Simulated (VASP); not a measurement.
# Ge (P-1) in VASP: a series of runs

The runs below take Ge through single point, with PBE, r2SCAN0, HSE06.

Everything below comes from runs of VASP 6.6.1. Logs are shortened: lines on timing, memory, paths and dates and some standing lists are left out, and cuts for length are marked.

## 1. The cell of the first run

The typed cell holds 1 atom: a = 2.981 Å, b = 2.963 Å, c = 2.914 Å, α = 61.22°, β = 60.32°, γ = 60.50°.

## 2. Single point, PBE, non-collinear spin, zero start, spin-orbit coupling

Input file INCAR:

```
PREC     = Accurate       # precision mode
ENCUT    = 520            # plane-wave cutoff, eV
EDIFF    = 1E-7           # SCF threshold, eV
ISMEAR   = 1              # smearing method
SIGMA    = 0.01           # smearing width, eV
LREAL    = False          # projectors in reciprocal space
LASPH    = True           # aspherical terms in the spheres
NELM     = 150            # most SCF steps
ALGO     = Normal         # electronic algorithm
ISIF     = 2              # what is computed and relaxed
LWAVE    = False          # write WAVECAR
LCHARG   = True           # write CHGCAR
LNONCOLLINEAR= True           # non-collinear magnetism
MAGMOM   = 0 0 0          # initial moments
LORBIT   = 11             # projections on sites
LSORBIT  = True           # spin-orbit coupling
GGA_COMPAT= False        
LORBMOM  = True         
GGA      = PE             # functional
LVHAR    = True         
NBANDS   = 25             # bands
```

Input file KPOINTS:

```
regular mesh
0
Gamma
  8 8 8
```

Input file POSCAR:

```
Ge
1.0
   -0.0282083000      2.1019966500      2.1134578200
    2.0716247400     -0.0325513900      2.1178009100
    2.0429605600      2.0776755600     -0.0038872100
Ge
1
Direct
    0.0000000000      0.0000000000      0.0000000000
```

Potentials or basis: VASP PAW PBE potentials, release 64 (Ge_d).

Command:

```bash
cat potpaw_PBE.64/Ge_d/POTCAR > POTCAR
mpirun -np 1 vasp_ncl > vasp.out
```

OUTCAR:

```text
PREC = Accurate
   ENCUT = 520
   EDIFF = 1E-7
   ISMEAR = 1
   LREAL = False
   LASPH = True
   NELM = 150
   ISIF = 2
   LNONCOLLINEAR = True
   LORBIT = 11
   LSORBIT = True
   GGA = PE

 ion  position               nearest neighbor table
   1  0.000  0.000  0.000-

  LATTYP: Found a triclinic cell.
 ALAT       =     2.9627300503
 B/A-ratio  =     1.0100697834
 C/A-ratio  =     1.0061399040
 COS(alpha) =     0.0053359435
 COS(beta)  =     0.4924352833
 COS(gamma) =     0.5212386751

  Lattice vectors:

 A1 = (  -2.0716247400,   0.0325513900,  -2.1178009100)
 A2 = (  -0.0286641800,   2.1102269500,  -2.1216881200)
 A3 = (   0.0282083000,  -2.1019966500,  -2.1134578200)

Analysis of symmetry for initial positions (statically):
=====================================================================
 Subroutine PRICEL returns:
 Original cell was already a primitive cell.

 Routine SETGRP: Setting up the symmetry group for a
 triclinic supercell.

 Subroutine GETGRP returns: Found  2 space group operations
 (whereof  2 operations were pure point group operations)
 out of a pool of  2 trial point group operations.

The static configuration has the point symmetry S_2 .

Analysis of symmetry for dynamics (positions and initial velocities):
=====================================================================
 Subroutine PRICEL returns:
 Original cell was already a primitive cell.

 Routine SETGRP: Setting up the symmetry group for a
 triclinic supercell.

 Subroutine GETGRP returns: Found  2 space group operations
 (whereof  2 operations were pure point group operations)
 out of a pool of  2 trial point group operations.

The dynamic configuration has the point symmetry S_2 .

Analysis of structural, dynamic, and magnetic symmetry:
=====================================================================
 Subroutine PRICEL returns:
 Original cell was already a primitive cell.

 Routine SETGRP: Setting up the symmetry group for a
 triclinic supercell.

 Subroutine GETGRP returns: Found  2 space group operations
 (whereof  2 operations were pure point group operations)
 out of a pool of  2 trial point group operations.

The overall configuration has the point symmetry S_2 .

 Subroutine INISYM returns: Found  2 space group operations
 (whereof  2 operations are pure point group operations),
 and found     1 'primitive' translations

----------------------------------------------------------------------------------------

                                     Primitive cell

  volume of cell :      18.4727

  direct lattice vectors                    reciprocal lattice vectors
    -0.028208300  2.101996650  2.113457820    -0.238187753  0.234650641  0.236601016
     2.071624740 -0.032551390  2.117800910     0.238148446 -0.233728457  0.235639525
     2.042960560  2.077675560 -0.003887210     0.244707081  0.240247785 -0.235678831

  length of vectors
     2.980920928  2.962730050  2.913835735     0.409602697  0.408496830  0.416107036

  position of ions in fractional coordinates (direct lattice)
     0.000000000  0.000000000  0.000000000

  ion indices of the primitive-cell ions
   primitive index   ion index
                 1           1

----------------------------------------------------------------------------------------

 KPOINTS: regular mesh

Automatic generation of k-mesh.
 Grid dimensions read from file:
 generate k-points for:    8    8    8

 Generating k-lattice:

  Cartesian coordinates                     Fractional coordinates (reciprocal lattice)
    -0.029773469  0.029331330  0.029575127     0.125000000 -0.000000000 -0.000000000
     0.029768556 -0.029216057  0.029454941    -0.000000000  0.125000000  0.000000000
     0.030588385  0.030030973 -0.029459854     0.000000000 -0.000000000  0.125000000

  Length of vectors
     0.051200337  0.051062104  0.052013379

[... 51 lines left out ...]
   ENCUT  =  520.0 eV  38.22 Ry    6.18 a.u.   5.54  5.51  5.42*2*pi/ulx,y,z
   NELM   =    150;   NELMIN=  2; NELMDL= -5     # of ELM steps
   EDIFF  = 0.1E-06   stopping-criterion for ELM
   LREAL  =      F    real-space projection
   EDIFFG = 0.1E-05   stopping-criterion for IOM
   NSW    =      0    number of steps for IOM
   IBRION =     -1    ionic relax: 0-MD 1-quasi-New 2-CG
   NFREE  =      0    steps in history (QN), initial steepest desc. (CG)
   ISIF   =      2    stress and relaxation
   ISYM   =      2    0-nonsym 1-usesym 2-fastsym
   POTIM  = 0.5000    time-step for ionic-motion
   TEBEG  =    0.0;   TEEND  =   0.0 temperature during run
   PSTRESS=    0.0 pullay stress
   NELECT =      14.0000    total number of electrons
   NUPDOWN=      -1.0000    fix difference up-down
   EMIN   =  10.00;   EMAX   =-10.00  energy-range for DOS
   EFERMI =   0.00;   METHOD = LEGACY
   ISMEAR =     1;   SIGMA  =   0.01  broadening in eV -4-tet -1-fermi 0-gaus
   EFERMI_NEDOS =   21; number of points for ismear=-14 and -15
   IALGO  =     38    algorithm
   IMIX   =      4    mixing-type and parameters
     AMIX     =   0.40;   BMIX     =  1.00
     AMIX_MAG =   1.60;   BMIX_MAG =  1.00
  volume/ion in A,a.u.               =      18.47       124.66
  Fermi-wavevector in a.u.,A,eV,Ry     =   1.492590  2.820586 30.311398  2.227825
  Thomas-Fermi vector in A             =   2.605099
   LORBIT       =     11    0 simple, 1 ext, 2 COOP (PROOUT), +10 PAW based schemes
   GGA     = PE    functional components
   LHFCALC =     F    Hartree Fock is set to
   AEXX    =    0.0000 exact exchange contribution
   IVDW    =     0    specifies the selected vdW correction
   LEPSILON=     F    determine dielectric tensor
   LRPA    =     F    only Hartree local field effects (RPA)
 Methfessel and Paxton  Order N= 1 SIGMA  =   0.01
  energy-cutoff  :      520.00
  volume of cell :       18.47
 maximum number of plane-waves:      1054
 NGX is ok and might be reduce to    24

 number of electron      13.9999997 magnetization       0.0000254      0.0000002      0.0000008

 number of electron      13.9999997 magnetization      -0.0000600     -0.0000016     -0.0000015

 number of electron      13.9999997 magnetization       0.0000232      0.0000013     -0.0000004

 Free energy of the ion-electron system (eV)
  ---------------------------------------------------
  ext. energy  EPLUGINS =         0.00000000
  ---------------------------------------------------
  free energy    TOTEN  =        -4.19670831 eV

  energy without entropy =       -4.19669796  energy(sigma->0) =       -4.19670486

 E-fermi :   7.1964     XC(G=0): -11.4022

 val. band max:        7.1825419596   @ k =  -0.3750   0.0000   0.2500
 cond. band min:       7.1990077488   @ k =   0.2500   0.2500   0.3750
 fundamental gap:      0.0164657892
 Fermi energy:         7.1963667149

 k-point     1 :       0.0000    0.0000    0.0000
  band No.  band energies     occupation
      1     -18.0281      1.00000
      2     -18.0281      1.00000
      3     -18.0245      1.00000
      4     -18.0245      1.00000
      5     -17.4650      1.00000
      6     -17.4650      1.00000
[... 661 lines left out ...]
     24      27.6253      0.00000
     25      28.4407      0.00000

 [... further k-points ...]

------------------------ aborting loop because EDIFF is reached ----------------------------------------

  FORCE on cell =-STRESS in cart. coord.  units (eV):
  Direction    XX          YY          ZZ          XY          YZ          ZX
  --------------------------------------------------------------------------------------
  -------------------------------------------------------------------------------------
  Total        0.4813683      0.4740307      0.5419763     -0.1099837     -0.0521746     -0.0581584
  in kB       41.7500648     41.1136566     47.0067220     -9.5391088     -4.5252135     -5.0441937
  external PRESSURE =      43.2901478 kB  Pullay stress =       0.0000000 kB

 VOLUME and BASIS-vectors are now :
 -----------------------------------------------------------------------------
  energy-cutoff  :      520.00
  volume of cell :       18.47
      direct lattice vectors                 reciprocal lattice vectors
    -0.028208300  2.101996650  2.113457820    -0.238187753  0.234650641  0.236601016
     2.071624740 -0.032551390  2.117800910     0.238148446 -0.233728457  0.235639525
     2.042960560  2.077675560 -0.003887210     0.244707081  0.240247785 -0.235678831

 POSITION                                       TOTAL-FORCE (eV/Angst)
 -----------------------------------------------------------------------------------
      0.00000      0.00000      0.00000        -0.000000     -0.000000      0.000000
 -----------------------------------------------------------------------------------
    total drift:                               -0.000000      0.000000     -0.000000

  FREE ENERGIE OF THE ION-ELECTRON SYSTEM (eV)
  ---------------------------------------------------
  free  energy   TOTEN  =        -4.1967083127 eV

  energy  without entropy=       -4.1966979555  energy(sigma->0) =       -4.19670486

 orbital moment (x)

 # of ion     p       d       tot
 ----------------------------------------
  1         0.000  -0.000  -0.000
 ----------------------------------------
            0.000  -0.000  -0.000

 orbital moment (y)

 # of ion     p       d       tot
 ----------------------------------------
  1         0.000  -0.000  -0.000
 ----------------------------------------
            0.000  -0.000  -0.000

 orbital moment (z)

 # of ion     p       d       tot
 ----------------------------------------
  1        -0.000   0.000   0.000
 ----------------------------------------
           -0.000   0.000   0.000

 Spin-Orbit-Coupling matrix elements

 Ion:    1  E_soc:     -0.0170735
 l=   1
     0.0000000    -0.0018862    -0.0019278
    -0.0018862     0.0000000    -0.0019231
    -0.0019278    -0.0019231     0.0000000
 l=   2
     0.0000000    -0.0001872     0.0000000    -0.0001869    -0.0007456
    -0.0001872     0.0000000    -0.0005603    -0.0001872    -0.0001869
     0.0000000    -0.0005603     0.0000000    -0.0005594     0.0000000
    -0.0001869    -0.0001872    -0.0005594     0.0000000    -0.0001863
    -0.0007456    -0.0001869     0.0000000    -0.0001863     0.0000000
 l=   3
     0.0000000     0.0000000     0.0000000     0.0000000     0.0000000     0.0000000     0.0000000
     0.0000000     0.0000000     0.0000000     0.0000000     0.0000000     0.0000000     0.0000000
     0.0000000     0.0000000     0.0000000     0.0000000     0.0000000     0.0000000     0.0000000
     0.0000000     0.0000000     0.0000000     0.0000000     0.0000000     0.0000000     0.0000000
     0.0000000     0.0000000     0.0000000     0.0000000     0.0000000     0.0000000     0.0000000
     0.0000000     0.0000000     0.0000000     0.0000000     0.0000000     0.0000000     0.0000000
     0.0000000     0.0000000     0.0000000     0.0000000     0.0000000     0.0000000     0.0000000

 total charge

# of ion       s       p       d       tot
------------------------------------------
    1        1.280   0.895  10.026  12.202

 magnetization (x)

# of ion       s       p       d       tot
------------------------------------------
    1       -0.000  -0.000  -0.000  -0.000

 magnetization (y)

# of ion       s       p       d       tot
------------------------------------------
    1       -0.000  -0.000  -0.000  -0.000

 magnetization (z)

# of ion       s       p       d       tot
------------------------------------------
    1        0.000  -0.000  -0.000  -0.000
```

Run time: 80 s. Hardware: 1 thread of Intel Xeon 6975P-C (Granite Rapids), shared host; peak memory 0.31 GiB.

What came out:

| Quantity | Value |
| --- | --- |
| Free energy | -4.1967 eV |
| Pressure | 4.3 GPa |
| Net moment | 0.00 μB per cell |
| Valence electrons inside the program's atomic spheres | Ge 12.20 |

Moments on the atoms (μB; x, y, z):
```
Ge  0.00 0.00 0.00
```

Caveat: the cell stands under pressure.

[end of part 1 of 2]
